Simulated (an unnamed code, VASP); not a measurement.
## One calculation of CuF, two programs

The input POSCAR:

```
CuF
1.0
    2.7328256442      0.0000000000      0.0000000000
   -1.3664128221      2.3666964320      0.0000000000
    0.0000000000      0.0000000000      6.5839183161
Cu F
2 2
Direct
    0.3333333333      0.6666666667      0.0459865600
    0.6666666667      0.3333333333      0.5459865600
    0.3333333333      0.6666666667      0.3290134400
    0.6666666667      0.3333333333      0.8290134400
```

File INCAR.step1:

```
ALGO     = Normal         # electronic algorithm
EDIFF    = 1E-5           # SCF threshold, eV
ENCUT    = 900            # plane-wave cutoff, eV
GGA      = PE             # functional
GGA_COMPAT= F            
ISMEAR   = -1             # smearing method
LASPH    = T              # aspherical terms in the spheres
LCHARG   = F              # write CHGCAR
LREAL    = F              # projectors in reciprocal space
LWAVE    = T              # write WAVECAR
NBANDS   = 34             # bands
NELM     = 120            # most SCF steps
PREC     = Accurate       # precision mode
SIGMA    = 0.02           # smearing width, eV
```

The input INCAR.step2:

```
ALGO     = Normal         # electronic algorithm
EDIFF    = 1E-6           # SCF threshold, eV
ENCUT    = 900            # plane-wave cutoff, eV
GGA_COMPAT= F            
ISIF     = 2              # what is computed and relaxed
ISMEAR   = -1             # smearing method
ISTART   = 1            
LASPH    = T              # aspherical terms in the spheres
LCHARG   = F              # write CHGCAR
LMIXTAU  = T            
LREAL    = F              # projectors in reciprocal space
LWAVE    = F              # write WAVECAR
METAGGA  = R2SCAN         # meta-GGA
NBANDS   = 34             # bands
NELM     = 120            # most SCF steps
PREC     = Accurate       # precision mode
SIGMA    = 0.02           # smearing width, eV
```

KPOINTS

```
k-points
0
Gamma
  9 9 4
```

Input for the unnamed code:

```yaml
crystal:
  lattice:
    - [2.7328256442, 0.0, 0.0]
    - [-1.3664128221, 2.366696432, 0.0]
    - [0.0, 0.0, 6.5839183161]
  atoms:
    - { symbol: Cu, position: [0.3333333333, 0.6666666667, 0.04598656] }
    - { symbol: Cu, position: [0.6666666667, 0.3333333333, 0.54598656] }
    - { symbol: F, position: [0.3333333333, 0.6666666667, 0.32901344] }
    - { symbol: F, position: [0.6666666667, 0.3333333333, 0.82901344] }
kpoints:
  mp_grid: { grid: [9, 9, 4] }
hamiltonian:
  xc: r2scan
scf:
  occupations: { method: fermi_dirac, width: 0.02 }
  n_extra_bands: 5
output:
  forces: true
  stress: true
  eigenvalues: true
```

Alike in both runs: task single point; functional r2SCAN; k mesh 9 × 9 × 4; occupations fermi-dirac, width 0.02 eV; no spin polarisation.

|  | VASP | unnamed code |
| --- | --- | --- |
| version | VASP 6.6.1 | unnamed code |
| potentials or method | VASP PAW PBE potentials, release 64 (Cu_sv_GW, F) | plane waves, PAW |
| plane-wave cutoff (eV) | 900 | 500 |
| valence electrons in the cell | 52 | 52 |

The unnamed code gave:

```
pressure (GPa)                                                : 7.8
traceless stress, the component that is largest in VASP (GPa) : 5.22
rms of the force components (eV/Å)                            : 0.042
```

Task: Which values does VASP return?

Result: Pressure (GPa): 7.4; traceless stress, the component that is largest in VASP (GPa): 5.34; rms of the force components (eV/Å): 0.058.

VASP's potentials were made for PBE, not for r2SCAN. Atom by atom the forces differ by 0.015 eV/Å (rms over components).

Time and hardware:

|  | unnamed code | VASP |
| --- | --- | --- |
| wall time | 5.5 s | not given |
| run on | 2 threads | 1 core |
| processor | Arm Neoverse V1 | Intel Xeon Platinum 8488C (Sapphire Rapids) |
| launch command | `dft run input.yaml --threads 2 --pin off --max-ram 2764MiB --backend cpu --events-out ev --progress --plain --runs-dir out` | `mpirun -np 1 vasp_std > vasp.out` |

Each time is that of a single run on a shared host, so it is rough. A run may also have computed things that aren't shown. The unnamed code was a development build. These times show the scale of the cost.
